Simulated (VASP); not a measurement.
# CoSi (P2_13) in VASP: a series of runs

Runs on CoSi. Level: PBE. Tasks: single point.

Program: VASP 6.6.1. These are calculated values, not measurements. Logs are shortened: lines on timing, memory, paths and dates and some standing lists are left out, and cuts for length are marked.

## 1. The cell of the first run

It takes space group P2_13 (No. 198, cubic). The conventional cell has a = 4.401 Å, b = 4.401 Å, c = 4.401 Å, α = 90.00°, β = 90.00°, γ = 90.00°. Within 3.0 Å of Co (site symmetry 3) lie 7 Si at 2.30 to 2.41 Å and 6 Co at 2.71 Å. Within 3.0 Å of Si (site symmetry 3) lie 7 Co at 2.30 to 2.41 Å and 6 Si at 2.72 Å.

## 2. Single point, PBE (10.66 Å³/atom)

Contents of INCAR:

```
PREC = Accurate ; ENCUT = 520
EDIFF = 1E-6 ; ISMEAR = 0
SIGMA = 0.05 ; LREAL = F
LASPH = T ; NELM = 80
ALGO = Normal ; ISIF = 2
LWAVE = F ; LCHARG = F
GGA = PE ; NBANDS = 36
```

Contents of KPOINTS:

```
Automatic mesh
0
Gamma
  8 8 8
```

Contents of POSCAR:

```
CoSi
1.0
    4.4010485817      0.0000000000      0.0000000000
    0.0000000000      4.4010485817      0.0000000000
    0.0000000000      0.0000000000      4.4010485817
Co Si
4 4
Direct
    0.1457755797      0.1457755797      0.1457755797
    0.3542244203      0.8542244203      0.6457755797
    0.6457755797      0.3542244203      0.8542244203
    0.8542244203      0.6457755797      0.3542244203
    0.8434249732      0.8434249732      0.8434249732
    0.6565750268      0.1565750268      0.3434249732
    0.3434249732      0.6565750268      0.1565750268
    0.1565750268      0.3434249732      0.6565750268
```

Potentials or basis: VASP PAW PBE potentials, release 64 (Co, Si).

On the command line:

```sh
> cat potpaw_PBE.64/Co/POTCAR potpaw_PBE.64/Si/POTCAR > POTCAR
> mpirun -np 1 vasp_std > vasp.out
```

OUTCAR:

```text
PREC = Accurate
   ENCUT = 520
   EDIFF = 1E-6
   ISMEAR = 0
   LREAL = F
   LASPH = T
   NELM = 80
   ISIF = 2
   GGA = PE

 ion  position               nearest neighbor table
   1  0.146  0.146  0.146-   5 2.30   6 2.32   7 2.32   8 2.32   7 2.41   8 2.41   6 2.41   3 2.71
                             4 2.71   2 2.71   2 2.71   4 2.71   3 2.71
   2  0.354  0.854  0.646-   6 2.30   5 2.32   7 2.32   8 2.32   7 2.41   8 2.41   5 2.41   1 2.71
                             1 2.71   3 2.71   3 2.71   4 2.71   4 2.71
   3  0.646  0.354  0.854-   7 2.30   6 2.32   5 2.32   8 2.32   8 2.41   6 2.41   5 2.41   1 2.71
                             4 2.71   2 2.71   2 2.71   4 2.71   1 2.71
   4  0.854  0.646  0.354-   8 2.30   6 2.32   7 2.32   5 2.32   6 2.41   5 2.41   7 2.41   1 2.71
                             3 2.71   2 2.71   1 2.71   2 2.71   3 2.71
   5  0.843  0.843  0.843-   1 2.30   2 2.32   3 2.32   4 2.32   3 2.41   4 2.41   2 2.41   6 2.72
                             7 2.72   8 2.72   6 2.72   8 2.72   7 2.72
   6  0.657  0.157  0.343-   2 2.30   1 2.32   3 2.32   4 2.32   3 2.41   4 2.41   1 2.41   8 2.72
                             5 2.72   5 2.72   7 2.72   7 2.72   8 2.72
   7  0.343  0.657  0.157-   3 2.30   2 2.32   1 2.32   4 2.32   4 2.41   2 2.41   1 2.41   8 2.72
                             5 2.72   8 2.72   6 2.72   6 2.72   5 2.72
   8  0.157  0.343  0.657-   4 2.30   2 2.32   3 2.32   1 2.32   2 2.41   1 2.41   3 2.41   7 2.72
                             5 2.72   7 2.72   5 2.72   6 2.72   6 2.72

  LATTYP: Found a simple cubic cell.
 ALAT       =     4.4010485817

  Lattice vectors:

 A1 = (   4.4010485817,   0.0000000000,   0.0000000000)
 A2 = (   0.0000000000,   4.4010485817,   0.0000000000)
 A3 = (   0.0000000000,   0.0000000000,   4.4010485817)

Analysis of symmetry for initial positions (statically):
=====================================================================
 Subroutine PRICEL returns:
 Original cell was already a primitive cell.

 Routine SETGRP: Setting up the symmetry group for a
 simple cubic supercell.

 Subroutine GETGRP returns: Found 12 space group operations
 (whereof  3 operations were pure point group operations)
 out of a pool of 48 trial point group operations.

The static configuration has the point symmetry C_3 .
 The point group associated with its full space group is T   .

Analysis of symmetry for dynamics (positions and initial velocities):
=====================================================================
 Subroutine PRICEL returns:
 Original cell was already a primitive cell.

 Routine SETGRP: Setting up the symmetry group for a
 simple cubic supercell.

 Subroutine GETGRP returns: Found 12 space group operations
 (whereof  3 operations were pure point group operations)
 out of a pool of 48 trial point group operations.

The dynamic configuration has the point symmetry C_3 .
 The point group associated with its full space group is T   .

 Subroutine INISYM returns: Found 12 space group operations
 (whereof  3 operations are pure point group operations),
 and found     1 'primitive' translations

----------------------------------------------------------------------------------------

                                     Primitive cell

  volume of cell :      85.2449

  direct lattice vectors                    reciprocal lattice vectors
     4.401048582  0.000000000  0.000000000     0.227218578  0.000000000  0.000000000
     0.000000000  4.401048582  0.000000000     0.000000000  0.227218578  0.000000000
     0.000000000  0.000000000  4.401048582     0.000000000  0.000000000  0.227218578

  length of vectors
     4.401048582  4.401048582  4.401048582     0.227218578  0.227218578  0.227218578

  position of ions in fractional coordinates (direct lattice)
     0.145775580  0.145775580  0.145775580
     0.354224420  0.854224420  0.645775580
     0.645775580  0.354224420  0.854224420
     0.854224420  0.645775580  0.354224420
     0.843424973  0.843424973  0.843424973
     0.656575027  0.156575027  0.343424973
     0.343424973  0.656575027  0.156575027
     0.156575027  0.343424973  0.656575027

  ion indices of the primitive-cell ions
   primitive index   ion index
                 1           1
                 2           2
                 3           3
                 4           4
                 5           5
                 6           6
                 7           7
                 8           8

----------------------------------------------------------------------------------------

 KPOINTS: Automatic mesh

Automatic generation of k-mesh.
 Grid dimensions read from file:
 generate k-points for:    8    8    8

 Generating k-lattice:

  Cartesian coordinates                     Fractional coordinates (reciprocal lattice)
     0.028402322  0.000000000  0.000000000     0.125000000  0.000000000  0.000000000
     0.000000000  0.028402322  0.000000000     0.000000000  0.125000000  0.000000000
     0.000000000  0.000000000  0.028402322     0.000000000  0.000000000  0.125000000

  Length of vectors
     0.028402322  0.028402322  0.028402322

  Shift w.r.t. Gamma in fractional coordinates (k-lattice)
     0.000000000  0.000000000  0.000000000

 Subroutine IBZKPT returns following result:
 ===========================================

 Found     45 irreducible k-points:

 Following reciprocal coordinates:
            Coordinates               Weight
  0.000000  0.000000  0.000000      1.000000
  0.125000  0.000000  0.000000      6.000000
  0.250000  0.000000  0.000000      6.000000
  0.375000  0.000000  0.000000      6.000000
  0.500000  0.000000  0.000000      3.000000
  0.125000  0.125000  0.000000     12.000000
[... 16 lines left out ...]
  0.250000  0.125000  0.125000     24.000000
  0.375000  0.125000  0.125000     24.000000
 [... further k-points ...]
   k-points           NKPTS =     45   k-points in BZ     NKDIM =     45   number of bands    NBANDS=     36
   number of dos      NEDOS =    301   number of ions     NIONS =      8
   total plane-waves  NPLWV =  46656
   dimension x,y,z NGX =    36 NGY =   36 NGZ =   36
   dimension x,y,z NGXF=    72 NGYF=   72 NGZF=   72
   ions per type =               4   4
   NGX,Y,Z   is equivalent  to a cutoff of  13.60, 13.60, 13.60 a.u.
   NGXF,Y,Z  is equivalent  to a cutoff of  27.20, 27.20, 27.20 a.u.
 SYSTEM =  unknown system
   PREC   = accura    normal or accurate (medium, high low for compatibility)
   ISTART =      0    job   : 0-new  1-cont  2-samecut
   ICHARG =      2    charge: 1-file 2-atom 10-const
   ISPIN  =      1    spin polarized calculation?
   LNONCOLLINEAR =      F non collinear calculations
   LSORBIT =      F    spin-orbit coupling
   LASPH  =      T    aspherical Exc in radial PAW
   ENCUT  =  520.0 eV  38.22 Ry    6.18 a.u.   8.18  8.18  8.18*2*pi/ulx,y,z
   NELM   =     80;   NELMIN=  2; NELMDL= -5     # of ELM steps
   EDIFF  = 0.1E-05   stopping-criterion for ELM
   LREAL  =      F    real-space projection
   EDIFFG = 0.1E-04   stopping-criterion for IOM
   NSW    =      0    number of steps for IOM
   IBRION =     -1    ionic relax: 0-MD 1-quasi-New 2-CG
   NFREE  =      0    steps in history (QN), initial steepest desc. (CG)
   ISIF   =      2    stress and relaxation
   ISYM   =      2    0-nonsym 1-usesym 2-fastsym
   POTIM  = 0.5000    time-step for ionic-motion
   TEBEG  =    0.0;   TEEND  =   0.0 temperature during run
   PSTRESS=    0.0 pullay stress
   NELECT =      52.0000    total number of electrons
   NUPDOWN=      -1.0000    fix difference up-down
   EMIN   =  10.00;   EMAX   =-10.00  energy-range for DOS
   EFERMI =   0.00;   METHOD = LEGACY
   ISMEAR =     0;   SIGMA  =   0.05  broadening in eV -4-tet -1-fermi 0-gaus
   EFERMI_NEDOS =   21; number of points for ismear=-14 and -15
   IALGO  =     38    algorithm
   IMIX   =      4    mixing-type and parameters
     AMIX     =   0.40;   BMIX     =  1.00
     AMIX_MAG =   1.60;   BMIX_MAG =  1.00
  volume/ion in A,a.u.               =      10.66        71.91
  Fermi-wavevector in a.u.,A,eV,Ry     =   1.388417  2.623727 26.227958  1.927701
  Thomas-Fermi vector in A             =   2.512545
   LORBIT       =      0    0 simple, 1 ext, 2 COOP (PROOUT), +10 PAW based schemes
   GGA     = PE    functional components
   LHFCALC =     F    Hartree Fock is set to
   AEXX    =    0.0000 exact exchange contribution
   IVDW    =     0    specifies the selected vdW correction
   LEPSILON=     F    determine dielectric tensor
   LRPA    =     F    only Hartree local field effects (RPA)
 non-spin polarized calculation
 Gauss-broadening in eV      SIGMA  =   0.05
  energy-cutoff  :      520.00
  volume of cell :       85.24
 maximum number of plane-waves:      2320
 NGX is ok and might be reduce to    36
   NGX = 17   NGY = 17   NGZ = 17

 number of electron      51.9999991 magnetization

 Free energy of the ion-electron system (eV)
  ---------------------------------------------------
  ext. energy  EPLUGINS =         0.00000000
  ---------------------------------------------------
  free energy    TOTEN  =       -54.72547382 eV

  energy without entropy =      -54.72336669  energy(sigma->0) =      -54.72442026

 E-fermi :  12.4145     XC(G=0): -12.9700

 val. band max:       12.4134607430   @ k =   0.0000   0.0000   0.0000
 cond. band min:      12.4161264328   @ k =   0.5000   0.5000   0.3750
 fundamental gap:      0.0026656898
 Fermi energy:        12.4145229216

 k-point     1 :       0.0000    0.0000    0.0000
  band No.  band energies     occupation
      1      -1.4218      2.00000
      2       4.1444      2.00000
      3       4.1444      2.00000
      4       4.1444      2.00000
      5       6.8465      2.00000
      6       6.8465      2.00000
[... 28 lines left out ...]
     35      16.0659      0.00000
     36      17.3402      0.00000
[... 866 lines left out ...]
      6       6.7090      2.00000
[... 28 lines left out ...]
     35      17.3328      0.00000
     36      18.1865      0.00000

 [... further k-points ...]

------------------------ aborting loop because EDIFF is reached ----------------------------------------

  FORCE on cell =-STRESS in cart. coord.  units (eV):
  Direction    XX          YY          ZZ          XY          YZ          ZX
  --------------------------------------------------------------------------------------
  -------------------------------------------------------------------------------------
  Total        2.4071872      2.4071872      2.4071872     -0.0000000     -0.0000000      0.0000000
  in kB       45.2430589     45.2430589     45.2430589     -0.0000000     -0.0000000      0.0000000
  external PRESSURE =      45.2430589 kB  Pullay stress =       0.0000000 kB

 VOLUME and BASIS-vectors are now :
 -----------------------------------------------------------------------------
  energy-cutoff  :      520.00
  volume of cell :       85.24
      direct lattice vectors                 reciprocal lattice vectors
     4.401048582  0.000000000  0.000000000     0.227218578  0.000000000  0.000000000
     0.000000000  4.401048582  0.000000000     0.000000000  0.227218578  0.000000000
     0.000000000  0.000000000  4.401048582     0.000000000  0.000000000  0.227218578

 POSITION                                       TOTAL-FORCE (eV/Angst)
 -----------------------------------------------------------------------------------
      0.64157      0.64157      0.64157        -0.000189     -0.000189     -0.000189
      1.55896      3.75948      2.84209         0.000189      0.000189     -0.000189
      2.84209      1.55896      3.75948        -0.000189      0.000189      0.000189
      3.75948      2.84209      1.55896         0.000189     -0.000189      0.000189
      3.71195      3.71195      3.71195         0.003178      0.003178      0.003178
      2.88962      0.68909      1.51143        -0.003178     -0.003178      0.003178
      1.51143      2.88962      0.68909         0.003178     -0.003178     -0.003178
      0.68909      1.51143      2.88962        -0.003178      0.003178     -0.003178
 -----------------------------------------------------------------------------------
    total drift:                                0.000000      0.000000      0.000000

  FREE ENERGIE OF THE ION-ELECTRON SYSTEM (eV)
  ---------------------------------------------------
  free  energy   TOTEN  =       -54.7254738199 eV

  energy  without entropy=      -54.7233666922  energy(sigma->0) =      -54.72442026
```

Wall time 2.1 min (1 thread of Intel Xeon Platinum 8259CL at 2.50GHz (Skylake/Cascade Lake), shared host); peak memory 0.26 GiB.

What came out:

```
Free energy            : -54.7255 eV
Pressure               : 4.5 GPa
Largest force          : 0.006 eV/Å
Band gap on the k mesh : zero (bands 26 and 27 overlap by 0.22 eV)
```

Forces on the atoms (eV/Å):
```
Co   0.000  0.000  0.000
Co   0.000  0.000  0.000
Co   0.000  0.000  0.000
Co   0.000  0.000  0.000
Si   0.003  0.003  0.003
Si  -0.003 -0.003  0.003
Si   0.003 -0.003 -0.003
Si  -0.003  0.003 -0.003
```

Levels at points of the mesh, in eV from the Fermi level:
```
           k point  band 22  band 23  band 24  band 25  band 26  band 27  band 28  band 29  band 30  band 31
(0.00, 0.00, 0.00)    -0.93    -0.80    -0.80     0.00     0.00     0.00     2.59     2.59     2.59     2.97
(0.50, 0.00, 0.00)    -1.06    -0.66    -0.66    -0.49    -0.49     1.03     1.03     1.56     1.56     4.35
(0.50, 0.50, 0.00)    -1.52    -1.02    -1.02    -0.03    -0.03     0.61     0.61     2.09     2.09     2.58
(0.50, 0.50, 0.50)    -1.25    -1.25    -1.25    -0.22    -0.22    -0.22    -0.22     5.55     5.55     5.55
```

Caveat: the cell stands under pressure; the run has no spin polarisation. Spin polarisation is off, so any magnetic state and its effect on volume and gap are missing.

## 3. Single point, PBE (11.09 Å³/atom)

This run uses another cell than the first one, of 11.09 Å³/atom.

Contents of INCAR:

```
SYSTEM = CoSi
PREC = Accurate ; ENCUT = 520
EDIFF = 1E-7 ; ISMEAR = 0
SIGMA = 0.05 ; LREAL = .False.
LASPH = .True. ; NELM = 60
ALGO = Normal ; ISIF = 2
LWAVE = .False. ; LCHARG = .False.
GGA = PE ; NBANDS = 36
```

Contents of KPOINTS:

```
regular mesh
0
Gamma
  8 8 8
  0 0 0
```

Contents of POSCAR:

```
CoSi
1.0
    4.4601301093      0.0000000000      0.0000000000
    0.0000000000      4.4601301093      0.0000000000
    0.0000000000      0.0000000000      4.4601301093
Co Si
4 4
Direct
    0.1441353627      0.1441353627      0.1441353627
    0.3558646373      0.8558646373      0.6441353627
    0.6441353627      0.3558646373      0.8558646373
    0.8558646373      0.6441353627      0.3558646373
    0.8429214402      0.8429214402      0.8429214402
    0.6570785598      0.1570785598      0.3429214402
    0.3429214402      0.6570785598      0.1570785598
    0.1570785598      0.3429214402      0.6570785598
```

Potentials or basis: VASP PAW PBE potentials, release 64 (Co, Si).

On the command line:

```sh
> cat potpaw_PBE.64/Co/POTCAR potpaw_PBE.64/Si/POTCAR > POTCAR
> mpirun -np 1 vasp_std > vasp.out
```

OUTCAR:

```text
SYSTEM = CoSi
   PREC = Accurate
   ENCUT = 520
   EDIFF = 1E-7
   ISMEAR = 0
   LREAL = .False.
   LASPH = .True.
   NELM = 60
   ISIF = 2
   GGA = PE

 ion  position               nearest neighbor table
   1  0.144  0.144  0.144-   5 2.33   6 2.35   7 2.35   8 2.35   7 2.45   8 2.45   6 2.45   3 2.74
                             4 2.74   2 2.74   2 2.74   4 2.74   3 2.74
   2  0.356  0.856  0.644-   6 2.33   5 2.35   7 2.35   8 2.35   7 2.45   8 2.45   5 2.45   1 2.74
                             1 2.74   3 2.74   3 2.74   4 2.74   4 2.74
   3  0.644  0.356  0.856-   7 2.33   6 2.35   5 2.35   8 2.35   8 2.45   6 2.45   5 2.45   1 2.74
                             4 2.74   2 2.74   2 2.74   4 2.74   1 2.74
   4  0.856  0.644  0.356-   8 2.33   6 2.35   7 2.35   5 2.35   6 2.45   5 2.45   7 2.45   1 2.74
[... 1161 lines left out ...]
  external PRESSURE =     -42.3376123 kB  Pullay stress =       0.0000000 kB

 VOLUME and BASIS-vectors are now :
 -----------------------------------------------------------------------------
  energy-cutoff  :      520.00
  volume of cell :       88.72
      direct lattice vectors                 reciprocal lattice vectors
     4.460130109  0.000000000  0.000000000     0.224208706  0.000000000  0.000000000
     0.000000000  4.460130109  0.000000000     0.000000000  0.224208706  0.000000000
     0.000000000  0.000000000  4.460130109     0.000000000  0.000000000  0.224208706

 POSITION                                       TOTAL-FORCE (eV/Angst)
 -----------------------------------------------------------------------------------
      0.64286      0.64286      0.64286         0.002572      0.002572      0.002572
      1.58720      3.81727      2.87293        -0.002572     -0.002572      0.002572
      2.87293      1.58720      3.81727         0.002572     -0.002572     -0.002572
      3.81727      2.87293      1.58720        -0.002572      0.002572     -0.002572
      3.75954      3.75954      3.75954        -0.001658     -0.001658     -0.001658
      2.93066      0.70059      1.52947         0.001658      0.001658     -0.001658
      1.52947      2.93066      0.70059        -0.001658      0.001658      0.001658
      0.70059      1.52947      2.93066         0.001658     -0.001658      0.001658
 -----------------------------------------------------------------------------------
    total drift:                               -0.000000      0.000000      0.000000

  FREE ENERGIE OF THE ION-ELECTRON SYSTEM (eV)
  ---------------------------------------------------
  free  energy   TOTEN  =       -54.7246819138 eV

  energy  without entropy=      -54.7225142486  energy(sigma->0) =      -54.72359808
```

OSZICAR:

```text
N       E                     dE             d eps       ncg     rms          rms(c)
DAV:   1     0.350422799798E+03    0.35042E+03   -0.22025E+04  3240   0.165E+03
DAV:   2    -0.315039639647E+02   -0.38193E+03   -0.36475E+03  3240   0.359E+02
DAV:   3    -0.594491945444E+02   -0.27945E+02   -0.26619E+02  3556   0.117E+02
DAV:   4    -0.606039607239E+02   -0.11548E+01   -0.11404E+01  4188   0.215E+01
DAV:   5    -0.606470809039E+02   -0.43120E-01   -0.43068E-01  4140   0.400E+00    0.269E+01
DAV:   6    -0.673523483354E+02   -0.67053E+01   -0.11289E+02  4252   0.134E+02    0.286E+01
DAV:   7    -0.546273498120E+02    0.12725E+02   -0.48748E+01  3752   0.975E+01    0.693E+00
DAV:   8    -0.548234801679E+02   -0.19613E+00   -0.41783E+00  3584   0.101E+01    0.290E+00
DAV:   9    -0.547293283737E+02    0.94152E-01   -0.24716E-01  4608   0.601E+00    0.939E-01
DAV:  10    -0.547256859108E+02    0.36425E-02   -0.16921E-02  3676   0.826E-01    0.305E-01
DAV:  11    -0.547247458380E+02    0.94007E-03   -0.23299E-03  5268   0.539E-01    0.104E-01
DAV:  12    -0.547246880107E+02    0.57827E-04   -0.20012E-04  4692   0.131E-01    0.395E-02
DAV:  13    -0.547246850996E+02    0.29111E-05   -0.67488E-05  5044   0.522E-02    0.301E-02
DAV:  14    -0.547246818182E+02    0.32813E-05   -0.17841E-05  4672   0.363E-02    0.249E-03
DAV:  15    -0.547246818585E+02   -0.40317E-07   -0.10125E-06  3624   0.710E-03    0.152E-03
DAV:  16    -0.547246819138E+02   -0.55244E-07   -0.32782E-08  1860   0.134E-03
   1 F= -.54724682E+02 E0= -.54723598E+02  d E =-.216767E-02
```

stdout:

```text
POSCAR found type information on POSCAR CoSi
 POSCAR found :  2 types and       8 ions
 scaLAPACK will be used
 LDA part: xc-table for (Slater+PW92), standard interpolation
 POSCAR, INCAR and KPOINTS ok, starting setup
 FFT: planning ... GRIDC
 FFT: planning ... GRID_SOFT
 FFT: planning ... GRID
 WAVECAR not read
 entering main loop
```

Wall time 2.4 min (1 thread of Intel Xeon Platinum 8259CL at 2.50GHz (Skylake/Cascade Lake), shared host); peak memory 0.26 GiB.

Results:

```
Free energy            : -54.7247 eV
Pressure               : -4.2 GPa
Largest force          : 0.004 eV/Å
Band gap on the k mesh : zero (bands 26 and 27 overlap by 0.21 eV)
```

Forces on the atoms (eV/Å):
```
Co   0.003  0.003  0.003
Co  -0.003 -0.003  0.003
Co   0.003 -0.003 -0.003
Co  -0.003  0.003 -0.003
Si  -0.002 -0.002 -0.002
Si   0.002  0.002 -0.002
Si  -0.002  0.002  0.002
Si   0.002 -0.002  0.002
```

Caveat: the cell stands under tension; the run has no spin polarisation. Spin polarisation is off, so any magnetic state and its effect on volume and gap are missing.

(Part 1 of 2 ends here.)
